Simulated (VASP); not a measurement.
# Mo in VASP: single point with PBE

Aim: the single point of Mo with PBE.

All numbers are computed with VASP 6.6.1; they aren't measurements. Logs are shortened: lines on timing, memory, paths and dates and some standing lists are left out, and cuts for length are marked.

## 1. The cell of the first run

The cell holds a sheet with vacuum, 2 atoms: a = 2.816 Å, b = 2.816 Å, c = 26.649 Å, α = 90.00°, β = 90.00°, γ = 90.00°.

The cell was generated, and may not be a known phase.

## 2. Single point, PBE

File INCAR:

```
SYSTEM = Mo
PREC = Accurate ; ENCUT = 400
EDIFF = 1E-6 ; ISMEAR = 0
SIGMA = 0.1 ; LREAL = .FALSE.
LASPH = .TRUE. ; NELM = 120
ALGO = Normal ; ISIF = 2
LWAVE = .FALSE. ; LCHARG = .FALSE.
LDIPOL = .TRUE. ; IDIPOL = 3
DIPOL = 0.5 0.5 0.281 ; GGA = PE
NBANDS = 21 ; GGA_COMPAT = .FALSE.
NELMDL = -8
```

File KPOINTS:

```
Automatic mesh
0
G
  6 6 1
  0 0 0
```

File POSCAR:

```
Mo
1.0
    2.8157812696      0.0000000000      0.0000000000
    0.0000000000      2.8157812696      0.0000000000
    0.0000000000      0.0000000000     26.6489088888
Mo
2
Direct
    0.0000000000      0.5000000000      0.2500485213
    0.5000000000      0.0000000000      0.3128263064
```

Potentials or basis: VASP PAW PBE potentials, release 64 (Mo_sv).

Started as:

```sh
> cat potpaw_PBE.64/Mo_sv/POTCAR > POTCAR
> mpirun -np 1 vasp_std > vasp.out
```

OUTCAR:

```text
SYSTEM = Mo
   PREC = Accurate
   ENCUT = 400
   EDIFF = 1E-6
   ISMEAR = 0
   LREAL = .FALSE.
   LASPH = .TRUE.
   NELM = 120
   ISIF = 2
   GGA = PE
   NELMDL = -8

 ion  position               nearest neighbor table
   1  0.000  0.500  0.250-   2 2.60   2 2.60   2 2.60   2 2.60
   2  0.500  0.000  0.313-   1 2.60   1 2.60   1 2.60   1 2.60

  LATTYP: Found a simple tetragonal cell.
 ALAT       =     2.8157812696
 C/A-ratio  =     9.4641260586

  Lattice vectors:

 A1 = (   2.8157812696,   0.0000000000,   0.0000000000)
 A2 = (   0.0000000000,   2.8157812696,   0.0000000000)
 A3 = (   0.0000000000,   0.0000000000,  26.6489088888)

Analysis of symmetry for initial positions (statically):
=====================================================================
 Subroutine PRICEL returns:
 Original cell was already a primitive cell.

 Routine SETGRP: Setting up the symmetry group for a
 simple tetragonal supercell.

 Subroutine GETGRP returns: Found 16 space group operations
 (whereof  4 operations were pure point group operations)
 out of a pool of 16 trial point group operations.

The static configuration has the point symmetry C_2v.
 The point group associated with its full space group is D_4h.

Analysis of symmetry for dynamics (positions and initial velocities):
=====================================================================
 Subroutine PRICEL returns:
 Original cell was already a primitive cell.

 Routine SETGRP: Setting up the symmetry group for a
 simple tetragonal supercell.

 Subroutine GETGRP returns: Found 16 space group operations
 (whereof  4 operations were pure point group operations)
 out of a pool of 16 trial point group operations.

The dynamic configuration has the point symmetry C_2v.
 The point group associated with its full space group is D_4h.

 Subroutine INISYM returns: Found 16 space group operations
 (whereof  4 operations are pure point group operations),
 and found     1 'primitive' translations

----------------------------------------------------------------------------------------

                                     Primitive cell

  volume of cell :     211.2892

  direct lattice vectors                    reciprocal lattice vectors
     2.815781270  0.000000000  0.000000000     0.355141222  0.000000000  0.000000000
     0.000000000  2.815781270  0.000000000     0.000000000  0.355141222  0.000000000
     0.000000000  0.000000000 26.648908889     0.000000000  0.000000000  0.037524989

  length of vectors
     2.815781270  2.815781270 26.648908889     0.355141222  0.355141222  0.037524989
[... 71 lines left out ...]
   NFREE  =      0    steps in history (QN), initial steepest desc. (CG)
   ISIF   =      2    stress and relaxation
   ISYM   =      2    0-nonsym 1-usesym 2-fastsym
   POTIM  = 0.5000    time-step for ionic-motion
   TEBEG  =    0.0;   TEEND  =   0.0 temperature during run
   PSTRESS=    0.0 pullay stress
   NELECT =      28.0000    total number of electrons
   NUPDOWN=      -1.0000    fix difference up-down
   EMIN   =  10.00;   EMAX   =-10.00  energy-range for DOS
   EFERMI =   0.00;   METHOD = LEGACY
   ISMEAR =     0;   SIGMA  =   0.10  broadening in eV -4-tet -1-fermi 0-gaus
   EFERMI_NEDOS =   21; number of points for ismear=-14 and -15
   IALGO  =     38    algorithm
   IMIX   =      4    mixing-type and parameters
     AMIX     =   0.40;   BMIX     =  1.00
     AMIX_MAG =   1.60;   BMIX_MAG =  1.00
  volume/ion in A,a.u.               =     105.64       712.92
  Fermi-wavevector in a.u.,A,eV,Ry     =   0.834645  1.577250  9.478256  0.696632
  Thomas-Fermi vector in A             =   1.948071
   LORBIT       =      0    0 simple, 1 ext, 2 COOP (PROOUT), +10 PAW based schemes
   GGA     = PE    functional components
   LHFCALC =     F    Hartree Fock is set to
   AEXX    =    0.0000 exact exchange contribution
   IVDW    =     0    specifies the selected vdW correction
   LEPSILON=     F    determine dielectric tensor
   LRPA    =     F    only Hartree local field effects (RPA)
 non-spin polarized calculation
 Gauss-broadening in eV      SIGMA  =   0.10
  energy-cutoff  :      400.00
  volume of cell :      211.29
 maximum number of plane-waves:      3907
   NGX =  9   NGY =  9   NGZ = 87

 dipolmoment           0.000000      0.000000     -0.000006 electrons x Angstroem

 number of electron      27.9999986 magnetization

 dipolmoment           0.000000      0.000000      0.000001 electrons x Angstroem

 Free energy of the ion-electron system (eV)
  ---------------------------------------------------
  ext. energy  EPLUGINS =         0.00000000
  ---------------------------------------------------
  free energy    TOTEN  =       -18.53664212 eV

  energy without entropy =      -18.53039563  energy(sigma->0) =      -18.53351888

 E-fermi :  -1.3978     XC(G=0):  -2.7497

 val. band max:       -1.6798724276   @ k =   0.0000   0.0000   0.0000
 cond. band min:      -1.3677371215   @ k =   0.0000   0.0000   0.0000
 fundamental gap:      0.3121353061
 Fermi energy:        -1.3977952660

 k-point     1 :       0.0000    0.0000    0.0000
  band No.  band energies     occupation
      1     -62.3132      2.00000
      2     -61.9270      2.00000
      3     -36.7995      2.00000
      4     -36.1403      2.00000
      5     -36.1403      2.00000
      6     -35.8299      2.00000
[... 229 lines left out ...]
     20       4.1873      0.00000
     21       8.4438      0.00000

------------------------ aborting loop because EDIFF is reached ----------------------------------------

 vacuum level on the upper side and lower side of the slab       (xc-potential included)        -0.008        -0.008

  FORCE on cell =-STRESS in cart. coord.  units (eV):
  Direction    XX          YY          ZZ          XY          YZ          ZX
  --------------------------------------------------------------------------------------
  -------------------------------------------------------------------------------------
  Total       -0.0939375     -0.0939375     -0.1284796     -0.0000000      0.0000000      0.0000000
  in kB       -0.7123157     -0.7123157     -0.9742438     -0.0000000      0.0000000      0.0000000
  external PRESSURE =      -0.7996251 kB  Pullay stress =       0.0000000 kB

 VOLUME and BASIS-vectors are now :
 -----------------------------------------------------------------------------
  energy-cutoff  :      400.00
  volume of cell :      211.29
      direct lattice vectors                 reciprocal lattice vectors
     2.815781270  0.000000000  0.000000000     0.355141222  0.000000000  0.000000000
     0.000000000  2.815781270  0.000000000     0.000000000  0.355141222  0.000000000
     0.000000000  0.000000000 26.648908889     0.000000000  0.000000000  0.037524989

 POSITION                                       TOTAL-FORCE (eV/Angst)
 -----------------------------------------------------------------------------------
      0.00000      1.40789      6.66352        -0.000000     -0.000000     -0.049056
      1.40789      0.00000      8.33648         0.000000      0.000000      0.049056
 -----------------------------------------------------------------------------------
    total drift:                                0.000000      0.000000     -0.000013

  FREE ENERGIE OF THE ION-ELECTRON SYSTEM (eV)
  ---------------------------------------------------
  free  energy   TOTEN  =       -18.5366421248 eV

  energy  without entropy=      -18.5303956263  energy(sigma->0) =      -18.53351888

 vacuum level on the upper side and lower side of the slab         2.495         2.495
```

Wall time 51 s (1 thread of Intel Xeon 8481C, shared host); peak memory 0.23 GiB.

What came out:

- Free energy: -18.5366 eV
- Largest force: 0.049 eV/Å
- Band gap on the k mesh: zero (bands 14 and 15 overlap by 1.71 eV)

Forces on the atoms (eV/Å):
```
Mo   0.000  0.000 -0.049
Mo   0.000  0.000  0.049
```

Levels at points of the mesh, in eV from the Fermi level:
```csv
k point,band 11,band 12,band 13,band 14,band 15,band 16,band 17,band 18
"(0.00, 0.00, 0.00)",-4.55,-1.30,-0.99,-0.28,-0.28,0.03,1.61,3.11
"(0.50, 0.00, 0.00)",-0.91,-0.91,-0.83,-0.83,-0.44,-0.44,3.41,3.41
"(0.50, 0.50, 0.00)",-3.39,-3.39,1.01,1.01,2.35,2.35,4.47,4.47
```

Caveat: the k points lie up to 0.37 Å⁻¹ apart, too coarse for converged energies and pressures of a metal.

The gap in the log of VASP goes by the Fermi energy; the results here count the filled bands.